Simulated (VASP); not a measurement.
Crystal: Ge.

```xyz
12
Lattice="5.9300 0.0000 0.0000 0.0000 5.9300 0.0000 0.0000 0.0000 6.9800" Properties=species:S:1:pos:R:3 pbc="T T T"
Ge    0.4447    0.4447    0.0000
Ge    2.5202    3.4097    5.2350
Ge    5.4852    5.4852    3.4900
Ge    3.4097    2.5202    1.7450
Ge    0.9885    2.2237    1.7450
Ge    0.7412    3.9535    0.0000
Ge    4.9415    3.7062    5.2350
Ge    5.1887    1.9765    3.4900
Ge    3.9535    0.7412    0.0000
Ge    3.7062    4.9415    1.7450
Ge    1.9765    5.1887    3.4900
Ge    2.2237    0.9885    5.2350
```

- Program: VASP 6.6.1
- Task: relaxation of the atoms
- Functional: PBE
- Potentials or basis: VASP PAW PBE potentials, release 64 (Ge_d)
- Cutoff: 520 eV
- k mesh: 6 × 6 × 5
- Occupations: fermi-dirac, width 0.05 eV
- Spin: no spin polarisation

At the start: pressure 4.0 GPa; volume 20.45 Å³/atom.

Problem. Where does the relaxation end?

Solution. Over 10 steps the energy falls by 18.7 meV/atom at a fixed cell; space group P4_32_12 (No. 96, to 0.1 Å) before and after.

The path:
```tsv
step	energy change (eV)	largest force (eV/Å)	pressure (GPa)
1	0.0000	0.9060	3.97
2	-0.1353	0.2311	3.87
3	-0.1424	0.2651	3.86
4	-0.1665	0.1845	3.80
5	-0.1857	0.1703	3.68
6	-0.2012	0.1209	3.48
7	-0.2217	0.1067	2.99
8	-0.2227	0.0673	2.94
9	-0.2237	0.0283	2.95
10	-0.2241	0.0128	2.98
```

Final structure:
```
CELL_PARAMETERS angstrom
5.93000 0.00000 0.00000
0.00000 5.93000 0.00000
0.00000 0.00000 6.98000
ATOMIC_POSITIONS crystal
Ge 0.08953 0.08953 0.00000
Ge 0.41047 0.58953 0.75000
Ge 0.91047 0.91047 0.50000
Ge 0.58953 0.41047 0.25000
Ge 0.17196 0.36852 0.25937
Ge 0.13148 0.67196 0.00937
Ge 0.82804 0.63148 0.75937
Ge 0.86852 0.32804 0.50937
Ge 0.67196 0.13148 0.99063
Ge 0.63148 0.82804 0.24063
Ge 0.32804 0.86852 0.49063
Ge 0.36852 0.17196 0.74063
```

Cost: the PBE relaxation behind this (12 atoms in its input) took 14 min (wall time) on 4 MPI ranks of AMD EPYC 9R45 (Zen 5). Command: `mpirun -np 4 vasp_std > vasp.out`. The host was shared, so the time is rough.
